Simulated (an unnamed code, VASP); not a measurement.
# YAlC4N4 in VASP and in the unnamed code

The input INCAR:

```
SYSTEM = YAlC4N4
  PREC = Accurate
  ENCUT = 520
  EDIFF = 1E-6
  ISMEAR = 0
  SIGMA = 0.2
  LREAL = .FALSE.
  LASPH = .TRUE.
  NELM = 80
  ALGO = Fast
  ISIF = 2
  LWAVE = .FALSE.
  LCHARG = .TRUE.
  GGA = PE
  LELF = .TRUE.
  LVHAR = .TRUE.
  NBANDS = 36
```

KPOINTS

```
Automatic mesh
0
G
  4 4 4
  0 0 0
```

Contents of POSCAR:

```
YAlC4N4
1.0
    3.7887256731     -3.8943712564      0.0000000000
    3.7887256731      3.8943712564      0.0000000000
    0.0000000000      0.0000000000      7.6252695010
Y Al C N
1 1 4 4
Direct
    0.5000000000      0.5000000000      0.5000000000
    0.0000000000      1.0000000000      0.0000000000
    0.1794073504      0.8205926496      0.8159661479
    0.8205926496      0.1794073504      0.1840338521
    0.1794073504      0.8205926496      0.1840338521
    0.8205926496      0.1794073504      0.8159661479
    0.2862015138      0.7137984862      0.7055789881
    0.7137984862      0.2862015138      0.2944210119
    0.2862015138      0.7137984862      0.2944210119
    0.7137984862      0.2862015138      0.7055789881
```

Input for the unnamed code:

```yaml
crystal:
  lattice:
    - [3.7887256731, -3.8943712564, 0.0]
    - [3.7887256731, 3.8943712564, 0.0]
    - [0.0, 0.0, 7.625269501]
  atoms:
    - { symbol: "Y", position: [0.5, 0.5, 0.5] }
    - { symbol: Al, position: [0.0, 1.0, 0.0] }
    - { symbol: C, position: [0.1794073504, 0.8205926496, 0.8159661479] }
    - { symbol: C, position: [0.8205926496, 0.1794073504, 0.1840338521] }
    - { symbol: C, position: [0.1794073504, 0.8205926496, 0.1840338521] }
    - { symbol: C, position: [0.8205926496, 0.1794073504, 0.8159661479] }
    - { symbol: "N", position: [0.2862015138, 0.7137984862, 0.7055789881] }
    - { symbol: "N", position: [0.7137984862, 0.2862015138, 0.2944210119] }
    - { symbol: "N", position: [0.2862015138, 0.7137984862, 0.2944210119] }
    - { symbol: "N", position: [0.7137984862, 0.2862015138, 0.7055789881] }
basis:
  ecutwfc: 420
kpoints:
  mp_grid: { grid: [4, 4, 4] }
hamiltonian:
  xc: pbe
scf:
  occupations: { method: gaussian, width: 0.2 }
  lower_state_search: "off"
output:
  forces: true
  stress: true
  eigenvalues: true
```

Alike in both runs: task single point; functional PBE; k mesh 4 × 4 × 4; occupations gaussian, width 0.2 eV; no spin polarisation.

|  | VASP | unnamed code |
| --- | --- | --- |
| version | VASP 6.6.1 | unnamed code |
| potentials or method | VASP PAW PBE potentials, release 64 (Y_sv, Al, C, N) | scalar-relativistic, plane waves, PAW |
| plane-wave cutoff (eV) | 520 | 420 |
| valence electrons in the cell | 50 | 50 |

```tsv
	VASP	unnamed code	unnamed code less VASP
gap on the k mesh at the Fermi level (eV)	none	none	-
pressure (GPa)	0.3	0.0	-0.25
traceless stress, the component that is largest in VASP (GPa)	-0.28	0.03	+0.316
rms of the force components (eV/Å)	0.178	0.006	-0.1723
```

Atom by atom the forces differ by 0.173 eV/Å (rms over components). A gap of «none» marks a metal or a gap that the smearing closes. One of these differences is far larger than is usual between the two programs; its cause wasn't traced.

Noted on VASP's run: the standard files for N, O and F lose accuracy on very short bonds.

Time and hardware:

- unnamed code: 5 s of wall time on 1 thread of an Intel Xeon 6975P-C (Granite Rapids), started by `dft run input.yaml --threads 1 --pin off --max-ram 2560MiB --backend cpu --events-out ev --progress --plain --runs-dir out`.

Each time is that of a single run on a host shared with other jobs, which can slow it. A run may also have computed things that aren't shown. The unnamed code was a development build. These times show the scale of the cost.
